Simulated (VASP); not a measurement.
Write the native input for VASP 6.6.1 that does the following.

```
Task                   : relaxation of cell and atoms
Functional             : PBE
Potentials or basis    : VASP PAW PBE potentials, release 64 (Ca_sv, Hf_pv, As)
Cutoff                 : 600 eV
k mesh                 : 12 × 12 × 8
Occupations            : gaussian, width 0.1 eV
Spin                   : no spin polarisation
Dipole correction      : no
Further INCAR settings : ALGO = Normal; EDIFF = 1e-07; IBRION = 2; EDIFFG = -0.01; NSW = 100; ISIF = 3
```

The structure of CaHfAs2 lies in POSCAR:

```
CaHfAs2
1.0
    3.9214515000      0.0000000000      0.0000000000
   -1.9607257000      3.3960766000      0.0000000000
    0.0000000000      0.0000000000      7.0773760000
Ca Hf As
1 1 2
Direct
    0.0000000000      0.0000000000      0.0000000000
    0.0000000000      0.0000000000      0.5000000000
    0.3333333000      0.6666667000      0.7219270000
    0.6666667000      0.3333333000      0.2780730000
```

The input as run:

INCAR

```
SYSTEM = CaHfAs2
PREC = Accurate
ENCUT = 600
EDIFF = 1E-7
ISMEAR = 0
SIGMA = 0.1
LREAL = .False.
LASPH = .True.
NELM = 100
ALGO = Normal
ISIF = 3
LWAVE = .False.
LCHARG = .False.
GGA = PE
IBRION = 2
NSW = 100
EDIFFG = -0.01
```

KPOINTS

```
regular mesh
0
Gamma
  12 12 8
  0 0 0
```

Potentials or basis: VASP PAW PBE potentials, release 64 (Ca_sv, Hf_pv, As).

Run with:

```sh
$ cat potpaw_PBE.64/Ca_sv/POTCAR potpaw_PBE.64/Hf_pv/POTCAR potpaw_PBE.64/As/POTCAR > POTCAR
$ mpirun -np 1 vasp_std > vasp.out
```

It gave:

The relaxed volume is 23.57 Å³/atom and the relaxed cell is a = 3.921 Å, b = 3.921 Å, c = 7.081 Å, α = 90.00°, β = 90.00°, γ = 120.00°. The space group after relaxing (to 0.1 Å) is P-3m1 (No. 164), the energy gained by relaxing is 0.0 meV/atom and the ionic steps are 3. The pressure after relaxing is 0.0 GPa. The band gap on the k mesh is zero (bands 15 and 16 overlap by 0.92 eV).

Caveat: spin-orbit coupling is left out, which moves the levels of the heavy elements.

Wall time 3.5 min on 1 thread of Intel(R) Xeon(R) 6975P-C (Granite Rapids), on a shared host, peak memory 0.51 GiB.
